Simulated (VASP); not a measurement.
HgTe, 2 atoms in the cell. Symmetry: F-43m, No. 216, cubic system. Conventional cell: a = 6.429 Å, b = 6.429 Å, c = 6.429 Å, α = 90.00°, β = 90.00°, γ = 90.00°. Within 3.7 Å of Hg (site symmetry -43m) lie 4 Te at 2.78 Å. Te (site symmetry -43m) has 4 Hg at 2.78 Å within 3.7 Å. 

| Item | Value |
| --- | --- |
| Program | VASP 6.6.1 |
| Task | single point |
| Functional | BLYP |
| Potentials or basis | VASP PAW PBE potentials, release 64 (Hg, Te) |
| Cutoff | 520 eV |
| k mesh | 4 × 4 × 4 |
| Occupations | fermi-dirac, width 0.05 eV |
| Spin | no spin polarisation |
| Dipole correction | no |
| Further INCAR settings | ALGO = Normal; EDIFF = 1e-07; NBANDS = 16 |

Potentials or basis: VASP PAW PBE potentials, release 64 (Hg, Te).

Launch:

```console
$ cat potpaw_PBE.64/Hg/POTCAR potpaw_PBE.64/Te/POTCAR > POTCAR
$ mpirun -np 1 vasp_std > vasp.out
```

Hardware: 1 thread of Intel(R) Xeon(R) Platinum 8259CL CPU @ 2.50GHz (Skylake/Cascade Lake), on a shared host.

Estimate the wall time of this run.

Wall time 26 s on 1 thread of Intel(R) Xeon(R) Platinum 8259CL CPU @ 2.50GHz (Skylake/Cascade Lake), on a shared host, peak memory 0.2 GiB. Counts: scf iterations 13, k points 8.
